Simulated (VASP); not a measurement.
# HfGe (P-6m2) in VASP: single point with PBE

Aim: the single point of HfGe with PBE.

Program: VASP 6.6.1. These are calculated values, not measurements. Logs are shortened: lines on timing, memory, paths and dates and some standing lists are left out, and cuts for length are marked.

**1. The cell of the first run**

Symmetry: P-6m2, No. 187, hexagonal system. The conventional cell has a = 3.934 Å, b = 3.934 Å, c = 3.510 Å, α = 90.00°, β = 90.00°, γ = 120.00°. Hf (site symmetry -6m2) has 3 Ge at 2.27 Å within 3.0 Å. Ge (site symmetry -6m2) has 3 Hf at 2.27 Å within 3.0 Å.

**2. Single point, PBE**

File INCAR:

```
PREC = Accurate
ENCUT = 500
EDIFF = 1E-6
ISMEAR = -1
SIGMA = 0.03
LREAL = False
LASPH = True
NELM = 120
ALGO = Normal
ISIF = 2
LWAVE = False
LCHARG = False
GGA = PE
NBANDS = 19
GGA_COMPAT = False
```

File KPOINTS:

```
regular mesh
0
Gamma
  5 5 5
```

File POSCAR:

```
HfGe
1.0
    3.9335093900      0.0000000000      0.0000000000
   -1.9667546900      3.4065190500      0.0000000000
    0.0000000000      0.0000000000      3.5096193900
Hf Ge
1 1
Direct
    0.0000000000      0.0000000000      0.5000000000
    0.3333333300      0.6666666700      0.5000000000
```

Potentials or basis: VASP PAW PBE potentials, release 64 (Hf_pv, Ge_d).

Launch:

```
cat potpaw_PBE.64/Hf_pv/POTCAR potpaw_PBE.64/Ge_d/POTCAR > POTCAR
mpirun -np 1 vasp_std > vasp.out
```

OUTCAR:

```text
PREC = Accurate
   ENCUT = 500
   EDIFF = 1E-6
   ISMEAR = -1
   LREAL = False
   LASPH = True
   NELM = 120
   ISIF = 2
   GGA = PE

 ion  position               nearest neighbor table
   1  0.000  0.000  0.500-   2 2.27   2 2.27   2 2.27
   2  0.333  0.667  0.500-   1 2.27   1 2.27   1 2.27

  LATTYP: Found a hexagonal cell.
 ALAT       =     3.9335093900
 C/A-ratio  =     0.8922361795

  Lattice vectors:

 A1 = (   3.9335093900,   0.0000000000,   0.0000000000)
 A2 = (  -1.9667546900,   3.4065190500,   0.0000000000)
 A3 = (   0.0000000000,   0.0000000000,   3.5096193900)

Analysis of symmetry for initial positions (statically):
=====================================================================
 Subroutine PRICEL returns:
 Original cell was already a primitive cell.

 Routine SETGRP: Setting up the symmetry group for a
 hexagonal supercell.

 Subroutine GETGRP returns: Found 12 space group operations
 (whereof 12 operations were pure point group operations)
 out of a pool of 24 trial point group operations.

The static configuration has the point symmetry D_3h.

Analysis of symmetry for dynamics (positions and initial velocities):
=====================================================================
 Subroutine PRICEL returns:
 Original cell was already a primitive cell.

 Routine SETGRP: Setting up the symmetry group for a
 hexagonal supercell.

 Subroutine GETGRP returns: Found 12 space group operations
 (whereof 12 operations were pure point group operations)
 out of a pool of 24 trial point group operations.

The dynamic configuration has the point symmetry D_3h.

 Subroutine INISYM returns: Found 12 space group operations
 (whereof 12 operations are pure point group operations),
 and found     1 'primitive' translations

----------------------------------------------------------------------------------------

                                     Primitive cell

  volume of cell :      47.0274

  direct lattice vectors                    reciprocal lattice vectors
     3.933509390  0.000000000  0.000000000     0.254225909  0.146777397  0.000000000
    -1.966754690  3.406519050  0.000000000     0.000000000  0.293554795  0.000000000
     0.000000000  0.000000000  3.509619390     0.000000000  0.000000000  0.284931182

  length of vectors
     3.933509390  3.933509381  3.509619390     0.293554794  0.293554795  0.284931182

  position of ions in fractional coordinates (direct lattice)
     0.000000000  0.000000000  0.500000000
     0.333333330  0.666666670  0.500000000

  ion indices of the primitive-cell ions
   primitive index   ion index
                 1           1
                 2           2

----------------------------------------------------------------------------------------

 KPOINTS: regular mesh

Automatic generation of k-mesh.
 Grid dimensions read from file:
 generate k-points for:    5    5    5

 Generating k-lattice:

  Cartesian coordinates                     Fractional coordinates (reciprocal lattice)
     0.050845182  0.029355479  0.000000000     0.200000000  0.000000000  0.000000000
     0.000000000  0.058710959  0.000000000     0.000000000  0.200000000  0.000000000
     0.000000000  0.000000000  0.056986236     0.000000000  0.000000000  0.200000000

  Length of vectors
     0.058710959  0.058710959  0.056986236

  Shift w.r.t. Gamma in fractional coordinates (k-lattice)
     0.000000000  0.000000000  0.000000000

 Subroutine IBZKPT returns following result:
 ===========================================

 Found     15 irreducible k-points:

 Following reciprocal coordinates:
            Coordinates               Weight
  0.000000  0.000000  0.000000      1.000000
  0.200000  0.000000  0.000000      6.000000
  0.400000  0.000000  0.000000      6.000000
  0.200000  0.200000  0.000000      6.000000
  0.400000  0.200000  0.000000      6.000000
  0.000000  0.000000  0.200000      2.000000
  0.200000  0.000000  0.200000     12.000000
  0.400000  0.000000  0.200000     12.000000
  0.200000  0.200000  0.200000     12.000000
  0.400000  0.200000  0.200000     12.000000
  0.000000  0.000000  0.400000      2.000000
  0.200000  0.000000  0.400000     12.000000
  0.400000  0.000000  0.400000     12.000000
  0.200000  0.200000  0.400000     12.000000
  0.400000  0.200000  0.400000     12.000000
   k-points           NKPTS =     15   k-points in BZ     NKDIM =     15   number of bands    NBANDS=     19
   number of dos      NEDOS =    301   number of ions     NIONS =      2
   total plane-waves  NPLWV =  25200
   dimension x,y,z NGX =    30 NGY =   30 NGZ =   28
   dimension x,y,z NGXF=    60 NGYF=   60 NGZF=   56
   ions per type =               1   1
   NGX,Y,Z   is equivalent  to a cutoff of  12.68, 12.68, 13.26 a.u.
   NGXF,Y,Z  is equivalent  to a cutoff of  25.36, 25.36, 26.53 a.u.
 SYSTEM =  unknown system
   PREC   = accura    normal or accurate (medium, high low for compatibility)
   ISTART =      0    job   : 0-new  1-cont  2-samecut
   ICHARG =      2    charge: 1-file 2-atom 10-const
   ISPIN  =      1    spin polarized calculation?
   LNONCOLLINEAR =      F non collinear calculations
   LSORBIT =      F    spin-orbit coupling
   LASPH  =      T    aspherical Exc in radial PAW
   ENCUT  =  500.0 eV  36.75 Ry    6.06 a.u.   7.17  7.17  6.40*2*pi/ulx,y,z
   NELM   =    120;   NELMIN=  2; NELMDL= -5     # of ELM steps
   EDIFF  = 0.1E-05   stopping-criterion for ELM
   LREAL  =      F    real-space projection
   EDIFFG = 0.1E-04   stopping-criterion for IOM
   NSW    =      0    number of steps for IOM
   IBRION =     -1    ionic relax: 0-MD 1-quasi-New 2-CG
   NFREE  =      0    steps in history (QN), initial steepest desc. (CG)
   ISIF   =      2    stress and relaxation
   ISYM   =      2    0-nonsym 1-usesym 2-fastsym
   POTIM  = 0.5000    time-step for ionic-motion
   TEBEG  =    0.0;   TEEND  =   0.0 temperature during run
   PSTRESS=    0.0 pullay stress
   NELECT =      24.0000    total number of electrons
   NUPDOWN=      -1.0000    fix difference up-down
   EMIN   =  10.00;   EMAX   =-10.00  energy-range for DOS
   EFERMI =   0.00;   METHOD = LEGACY
   ISMEAR =    -1;   SIGMA  =   0.03  broadening in eV -4-tet -1-fermi 0-gaus
   EFERMI_NEDOS =   21; number of points for ismear=-14 and -15
   IALGO  =     38    algorithm
   IMIX   =      4    mixing-type and parameters
     AMIX     =   0.40;   BMIX     =  1.00
     AMIX_MAG =   1.60;   BMIX_MAG =  1.00
  volume/ion in A,a.u.               =      23.51       158.68
  Fermi-wavevector in a.u.,A,eV,Ry     =   1.308263  2.472258 23.287063  1.711551
  Thomas-Fermi vector in A             =   2.438941
   LORBIT       =      0    0 simple, 1 ext, 2 COOP (PROOUT), +10 PAW based schemes
   GGA     = PE    functional components
   LHFCALC =     F    Hartree Fock is set to
   AEXX    =    0.0000 exact exchange contribution
   IVDW    =     0    specifies the selected vdW correction
   LEPSILON=     F    determine dielectric tensor
   LRPA    =     F    only Hartree local field effects (RPA)
 non-spin polarized calculation
  energy-cutoff  :      500.00
  volume of cell :       47.03
 maximum number of plane-waves:      1207
 NGX is ok and might be reduce to    30

 number of electron      23.9999994 magnetization

 Free energy of the ion-electron system (eV)
  ---------------------------------------------------
  ext. energy  EPLUGINS =         0.00000000
  ---------------------------------------------------
  free energy    TOTEN  =       -10.45507577 eV

  energy without entropy =      -10.44717212  energy(sigma->0) =      -10.45112394

 E-fermi :   4.0343     XC(G=0): -10.2224

 val. band max:        4.0154026278   @ k =   0.4000   0.0000   0.4000
 cond. band min:       4.0554591036   @ k =   0.4000   0.0000   0.2000
 fundamental gap:      0.0400564758
 Fermi energy:         4.0343230713

 k-point     1 :       0.0000    0.0000    0.0000
  band No.  band energies     occupation
      1     -26.7201      2.00000
      2     -26.7201      2.00000
      3     -26.6025      2.00000
      4     -19.8107      2.00000
      5     -19.7695      2.00000
      6     -19.7695      2.00000
[... 11 lines left out ...]
     18      11.7877      0.00000
     19      13.6254      0.00000

 k-point     2 :       0.2000    0.0000    0.0000
  band No.  band energies     occupation
      1     -26.7451      2.00000
      2     -26.7158      2.00000
      3     -26.6019      2.00000
      4     -19.8105      2.00000
      5     -19.7701      2.00000
      6     -19.7648      2.00000
[... 11 lines left out ...]
     18      10.6697      0.00000
     19      13.6943      0.00000

 k-point     3 :       0.4000    0.0000    0.0000
  band No.  band energies     occupation
      1     -26.7851      2.00000
      2     -26.7088      2.00000
      3     -26.6010      2.00000
      4     -19.8181      2.00000
      5     -19.7711      2.00000
      6     -19.7572      2.00000
[... 11 lines left out ...]
     18      12.1604      0.00000
     19      13.0546      0.00000

 k-point     4 :       0.2000    0.2000    0.0000
  band No.  band energies     occupation
      1     -26.7705      2.00000
      2     -26.7171      2.00000
      3     -26.6011      2.00000
      4     -19.8135      2.00000
      5     -19.7715      2.00000
      6     -19.7580      2.00000
[... 209 lines left out ...]
     18      10.8564      0.00000
     19      13.4806      0.00000

 k-point    14 :       0.2000    0.2000    0.4000
  band No.  band energies     occupation
      1     -26.7565      2.00000
      2     -26.7350      2.00000
      3     -26.7043      2.00000
      4     -19.8074      2.00000
      5     -19.7777      2.00000
      6     -19.7635      2.00000
[... 11 lines left out ...]
     18      10.5146      0.00000
     19      13.8108      0.00000

 k-point    15 :       0.4000    0.2000    0.4000
  band No.  band energies     occupation
      1     -26.7683      2.00000
      2     -26.7338      2.00000
      3     -26.7078      2.00000
      4     -19.8155      2.00000
      5     -19.7790      2.00000
      6     -19.7774      2.00000
[... 11 lines left out ...]
     18      10.6042      0.00000
     19      12.8537      0.00000

------------------------ aborting loop because EDIFF is reached ----------------------------------------

  FORCE on cell =-STRESS in cart. coord.  units (eV):
  Direction    XX          YY          ZZ          XY          YZ          ZX
  --------------------------------------------------------------------------------------
  -------------------------------------------------------------------------------------
  Total       18.0304602     18.0304601     -2.9216129      0.0000000      0.0000000      0.0000000
  in kB      614.2799781    614.2799752    -99.5364670      0.0000009      0.0000000      0.0000000
  external PRESSURE =     376.3411621 kB  Pullay stress =       0.0000000 kB

 VOLUME and BASIS-vectors are now :
 -----------------------------------------------------------------------------
  energy-cutoff  :      500.00
  volume of cell :       47.03
      direct lattice vectors                 reciprocal lattice vectors
     3.933509390  0.000000000  0.000000000     0.254225909  0.146777397  0.000000000
    -1.966754690  3.406519050  0.000000000     0.000000000  0.293554795  0.000000000
     0.000000000  0.000000000  3.509619390     0.000000000  0.000000000  0.284931182

 POSITION                                       TOTAL-FORCE (eV/Angst)
 -----------------------------------------------------------------------------------
      0.00000      0.00000      1.75481        -0.000000      0.000000      0.000000
     -0.00000      2.27101      1.75481         0.000000     -0.000000      0.000000
 -----------------------------------------------------------------------------------
    total drift:                                0.000013     -0.000007     -0.000000

  FREE ENERGIE OF THE ION-ELECTRON SYSTEM (eV)
  ---------------------------------------------------
  free  energy   TOTEN  =       -10.4550757653 eV

  energy  without entropy=      -10.4471721234  energy(sigma->0) =      -10.45112394
```

Wall time 11 s (1 thread of Intel Xeon 8481C, shared host); peak memory 0.17 GiB.

What came out:

* Free energy: -10.4551 eV
* Pressure: 37.6 GPa
* Band gap on the k mesh: 0.04 eV (least direct gap 0.35 eV)

Stress tensor (GPa, compression positive):
```
61.43  0.00  0.00
 0.00 61.43  0.00
 0.00  0.00 -9.95
```

Caveat: the stress differs along the axes, from -10 to 61 GPa; spin-orbit coupling is left out, which moves the levels of the heavy elements.
